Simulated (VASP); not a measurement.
# CoSi2 (Fm-3m) in VASP: further runs, part 2 of 3

VASP 6.6.1.

### Step 3. Single point, PBEsol (10.99 Å³/atom)

This run uses another cell than the first one, of 10.99 Å³/atom.

INCAR

```
SYSTEM = CoSi2
  PREC = Accurate
  ENCUT = 520
  EDIFF = 1E-6
  ISMEAR = 0
  SIGMA = 0.1
  LREAL = .False.
  LASPH = .True.
  NELM = 100
  ALGO = Normal
  ISIF = 2
  LWAVE = .False.
  LCHARG = .False.
  GGA = PS
  NBANDS = 16
```

KPOINTS

```
regular mesh
0
Gamma
  14 14 14
  0 0 0
```

POSCAR

```
CoSi2
1.0
    0.0000000000      2.5454307143      2.5454307143
    2.5454307143      0.0000000000      2.5454307143
    2.5454307143      2.5454307143      0.0000000000
Co Si
1 2
Direct
    0.0000000000      0.0000000000      0.0000000000
    0.2500000000      0.2500000000      0.2500000000
    0.7500000000      0.7500000000      0.7500000000
```

Potentials or basis: VASP PAW PBE potentials, release 64 (Co, Si).

Run with:

```sh
$ cat potpaw_PBE.64/Co/POTCAR potpaw_PBE.64/Si/POTCAR > POTCAR
$ mpirun -np 1 vasp_std > vasp.out
```

OUTCAR:

```text
SYSTEM = CoSi2
   PREC = Accurate
   ENCUT = 520
   EDIFF = 1E-6
   ISMEAR = 0
   LREAL = .False.
   LASPH = .True.
   NELM = 100
   ISIF = 2
   GGA = PS

 ion  position               nearest neighbor table
   1  0.000  0.000  0.000-   3 2.20   3 2.20   3 2.20   2 2.20   3 2.20   2 2.20   2 2.20   2 2.20

   2  0.250  0.250  0.250-   1 2.20   1 2.20   1 2.20   1 2.20   3 2.55   3 2.55   3 2.55   3 2.55
                             3 2.55   3 2.55
   3  0.750  0.750  0.750-   1 2.20   1 2.20   1 2.20   1 2.20   2 2.55   2 2.55   2 2.55   2 2.55
                             2 2.55   2 2.55

  LATTYP: Found a face centered cubic cell.
 ALAT       =     5.0908614286

  Lattice vectors:

 A1 = (   0.0000000000,   2.5454307143,   2.5454307143)
 A2 = (   2.5454307143,   0.0000000000,   2.5454307143)
 A3 = (   2.5454307143,   2.5454307143,   0.0000000000)

Analysis of symmetry for initial positions (statically):
=====================================================================
 Subroutine PRICEL returns:
 Original cell was already a primitive cell.

 Routine SETGRP: Setting up the symmetry group for a
 face centered cubic supercell.

 Subroutine GETGRP returns: Found 48 space group operations
 (whereof 48 operations were pure point group operations)
 out of a pool of 48 trial point group operations.

The static configuration has the point symmetry O_h .

Analysis of symmetry for dynamics (positions and initial velocities):
=====================================================================
 Subroutine PRICEL returns:
 Original cell was already a primitive cell.

 Routine SETGRP: Setting up the symmetry group for a
 face centered cubic supercell.

 Subroutine GETGRP returns: Found 48 space group operations
 (whereof 48 operations were pure point group operations)
 out of a pool of 48 trial point group operations.

The dynamic configuration has the point symmetry O_h .

 Subroutine INISYM returns: Found 48 space group operations
 (whereof 48 operations are pure point group operations),
 and found     1 'primitive' translations

----------------------------------------------------------------------------------------

                                     Primitive cell

  volume of cell :      32.9848

  direct lattice vectors                    reciprocal lattice vectors
     0.000000000  2.545430714  2.545430714    -0.196430410  0.196430410  0.196430410
     2.545430714  0.000000000  2.545430714     0.196430410 -0.196430410  0.196430410
     2.545430714  2.545430714  0.000000000     0.196430410  0.196430410 -0.196430410

  length of vectors
     3.599782638  3.599782638  3.599782638     0.340227451  0.340227451  0.340227451

  position of ions in fractional coordinates (direct lattice)
     0.000000000  0.000000000  0.000000000
     0.250000000  0.250000000  0.250000000
     0.750000000  0.750000000  0.750000000

  ion indices of the primitive-cell ions
   primitive index   ion index
                 1           1
                 2           2
                 3           3

----------------------------------------------------------------------------------------

 KPOINTS: regular mesh

Automatic generation of k-mesh.
 Grid dimensions read from file:
 generate k-points for:   14   14   14

 Generating k-lattice:

  Cartesian coordinates                     Fractional coordinates (reciprocal lattice)
    -0.014030744  0.014030744  0.014030744     0.071428571  0.000000000  0.000000000
     0.014030744 -0.014030744  0.014030744     0.000000000  0.071428571  0.000000000
     0.014030744  0.014030744 -0.014030744     0.000000000  0.000000000  0.071428571

  Length of vectors
     0.024301961  0.024301961  0.024301961

  Shift w.r.t. Gamma in fractional coordinates (k-lattice)
     0.000000000  0.000000000  0.000000000

 Subroutine IBZKPT returns following result:
 ===========================================

 Found    104 irreducible k-points:

 Following reciprocal coordinates:
            Coordinates               Weight
  0.000000  0.000000  0.000000      1.000000
  0.071429  0.000000  0.000000      8.000000
  0.142857  0.000000  0.000000      8.000000
  0.214286  0.000000  0.000000      8.000000
  0.285714  0.000000  0.000000      8.000000
  0.357143  0.000000  0.000000      8.000000
[... 16 lines left out ...]
  0.214286  0.142857  0.000000     24.000000
  0.285714  0.142857  0.000000     24.000000
 [... further k-points ...]
   k-points           NKPTS =    104   k-points in BZ     NKDIM =    104   number of bands    NBANDS=     16
   number of dos      NEDOS =    301   number of ions     NIONS =      3
   total plane-waves  NPLWV =  21952
   dimension x,y,z NGX =    28 NGY =   28 NGZ =   28
   dimension x,y,z NGXF=    56 NGYF=   56 NGZF=   56
   ions per type =               1   2
   NGX,Y,Z   is equivalent  to a cutoff of  12.93, 12.93, 12.93 a.u.
   NGXF,Y,Z  is equivalent  to a cutoff of  25.86, 25.86, 25.86 a.u.
 SYSTEM =  CoSi2
   PREC   = accura    normal or accurate (medium, high low for compatibility)
   ISTART =      0    job   : 0-new  1-cont  2-samecut
   ICHARG =      2    charge: 1-file 2-atom 10-const
   ISPIN  =      1    spin polarized calculation?
   LNONCOLLINEAR =      F non collinear calculations
   LSORBIT =      F    spin-orbit coupling
   LASPH  =      T    aspherical Exc in radial PAW
   ENCUT  =  520.0 eV  38.22 Ry    6.18 a.u.   6.69  6.69  6.69*2*pi/ulx,y,z
   NELM   =    100;   NELMIN=  2; NELMDL= -5     # of ELM steps
   EDIFF  = 0.1E-05   stopping-criterion for ELM
   LREAL  =      F    real-space projection
   EDIFFG = 0.1E-04   stopping-criterion for IOM
   NSW    =      0    number of steps for IOM
   IBRION =     -1    ionic relax: 0-MD 1-quasi-New 2-CG
   NFREE  =      0    steps in history (QN), initial steepest desc. (CG)
   ISIF   =      2    stress and relaxation
   ISYM   =      2    0-nonsym 1-usesym 2-fastsym
   POTIM  = 0.5000    time-step for ionic-motion
   TEBEG  =    0.0;   TEEND  =   0.0 temperature during run
   PSTRESS=    0.0 pullay stress
   NELECT =      17.0000    total number of electrons
   NUPDOWN=      -1.0000    fix difference up-down
   EMIN   =  10.00;   EMAX   =-10.00  energy-range for DOS
   EFERMI =   0.00;   METHOD = LEGACY
   ISMEAR =     0;   SIGMA  =   0.10  broadening in eV -4-tet -1-fermi 0-gaus
   EFERMI_NEDOS =   21; number of points for ismear=-14 and -15
   IALGO  =     38    algorithm
   IMIX   =      4    mixing-type and parameters
     AMIX     =   0.40;   BMIX     =  1.00
     AMIX_MAG =   1.60;   BMIX_MAG =  1.00
  volume/ion in A,a.u.               =      10.99        74.20
  Fermi-wavevector in a.u.,A,eV,Ry     =   1.312562  2.480383 23.440379  1.722819
  Thomas-Fermi vector in A             =   2.442946
   LORBIT       =      0    0 simple, 1 ext, 2 COOP (PROOUT), +10 PAW based schemes
   GGA     = PS    functional components
   LHFCALC =     F    Hartree Fock is set to
   AEXX    =    0.0000 exact exchange contribution
   IVDW    =     0    specifies the selected vdW correction
   LEPSILON=     F    determine dielectric tensor
   LRPA    =     F    only Hartree local field effects (RPA)
 non-spin polarized calculation
 Gauss-broadening in eV      SIGMA  =   0.10
  energy-cutoff  :      520.00
  volume of cell :       32.98
 maximum number of plane-waves:       905
   NGX = 13   NGY = 13   NGZ = 13

 number of electron      16.9999999 magnetization

 Free energy of the ion-electron system (eV)
  ---------------------------------------------------
  ext. energy  EPLUGINS =         0.00000000
  ---------------------------------------------------
  free energy    TOTEN  =       -20.56696393 eV

  energy without entropy =      -20.56213177  energy(sigma->0) =      -20.56454785

 E-fermi :  12.2086     XC(G=0): -12.5678

 val. band max:       12.1945170378   @ k =   0.3571   0.0714   0.0000
 cond. band min:      12.2302033223   @ k =   0.4286   0.2143   0.0714
 fundamental gap:      0.0356862845
 Fermi energy:        12.2085948386

 k-point     1 :       0.0000    0.0000    0.0000
  band No.  band energies     occupation
      1      -2.1683      2.00000
      2       7.3683      2.00000
      3       7.3683      2.00000
      4       7.3683      2.00000
      5       9.7118      2.00000
      6       9.7118      2.00000
[... 433 lines left out ...]
      3       7.5563      2.00000
      4       7.6128      2.00000
      5       8.8083      2.00000
      6       9.9487      2.00000
[... 8 lines left out ...]
     15      21.1731      0.00000
     16      21.7115      0.00000

 [... further k-points ...]

------------------------ aborting loop because EDIFF is reached ----------------------------------------

  FORCE on cell =-STRESS in cart. coord.  units (eV):
  Direction    XX          YY          ZZ          XY          YZ          ZX
  --------------------------------------------------------------------------------------
  -------------------------------------------------------------------------------------
  Total        6.8391330      6.8391330      6.8391330      0.0000000      0.0000000     -0.0000000
  in kB      332.1985974    332.1985974    332.1985974      0.0000000      0.0000000     -0.0000000
  external PRESSURE =     332.1985974 kB  Pullay stress =       0.0000000 kB

 VOLUME and BASIS-vectors are now :
 -----------------------------------------------------------------------------
  energy-cutoff  :      520.00
  volume of cell :       32.98
      direct lattice vectors                 reciprocal lattice vectors
     0.000000000  2.545430714  2.545430714    -0.196430410  0.196430410  0.196430410
     2.545430714  0.000000000  2.545430714     0.196430410 -0.196430410  0.196430410
     2.545430714  2.545430714  0.000000000     0.196430410  0.196430410 -0.196430410

 POSITION                                       TOTAL-FORCE (eV/Angst)
 -----------------------------------------------------------------------------------
      0.00000      0.00000      0.00000         0.000000     -0.000000      0.000000
      1.27272      1.27272      1.27272         0.000000     -0.000000      0.000000
      3.81815      3.81815      3.81815        -0.000000      0.000000     -0.000000
 -----------------------------------------------------------------------------------
    total drift:                               -0.000000     -0.000000      0.000000

  FREE ENERGIE OF THE ION-ELECTRON SYSTEM (eV)
  ---------------------------------------------------
  free  energy   TOTEN  =       -20.5669639313 eV

  energy  without entropy=      -20.5621317737  energy(sigma->0) =      -20.56454785
```

It took 44 s on 1 thread of AMD EPYC 9R14 (Zen 4), shared host; peak memory 0.16 GiB.

Results:

```yaml
Free_energy: -20.5670 eV
Pressure: 33.2 GPa
Band_gap_on_the_k_mesh: zero (an odd number of electrons rules out a gap without spin polarisation)
```

Caveat: the cell stands under pressure; the PAW data sets were made with another functional, which shifts forces and pressure a little; the run has no spin polarisation. Spin polarisation is off, so any magnetic state and its effect on volume and gap are missing.

(Continued in part 3 of 3.)
